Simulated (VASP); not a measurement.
CO2, 6 atoms in the cell. Symmetry: I-42d, No. 122, tetragonal system. The conventional cell has a = 3.777 Å, b = 3.777 Å, c = 5.928 Å, α = 90.00°, β = 90.00°, γ = 90.00°. C (site symmetry -4) has 4 O at 1.38 Å within 1.8 Å. O (site symmetry 2) has 2 C at 1.38 Å within 1.8 Å. 

| Item | Value |
| --- | --- |
| Program | VASP 6.6.1 |
| Task | phonons |
| Functional | PBE |
| Dispersion | D3(BJ) |
| Potentials or basis | VASP PAW PBE potentials, release 64 (C, O) |
| Cutoff | 520 eV |
| k mesh | 8 × 8 × 8 |
| Occupations | gaussian, width 0.01 eV |
| Spin | no spin polarisation |
| Dipole correction | no |
| Further INCAR settings | ALGO = Normal; EDIFF = 1e-08; IBRION = 6; POTIM = 0.015; NSW = 1 |

Potentials or basis: VASP PAW PBE potentials, release 64 (C, O).

Run with:

```bash
$ cat potpaw_PBE.64/C/POTCAR potpaw_PBE.64/O/POTCAR > POTCAR
$ mpirun -np 1 vasp_std > vasp.out
```

Hardware: 1 thread of Intel(R) Xeon(R) Processor (Emerald Rapids), on a shared host.

How long does it take, and how much memory?

It took 23 min on 1 thread of Intel(R) Xeon(R) Processor (Emerald Rapids), on a shared host, peak memory 0.44 GiB. Counts: scf iterations 110, k points 59.
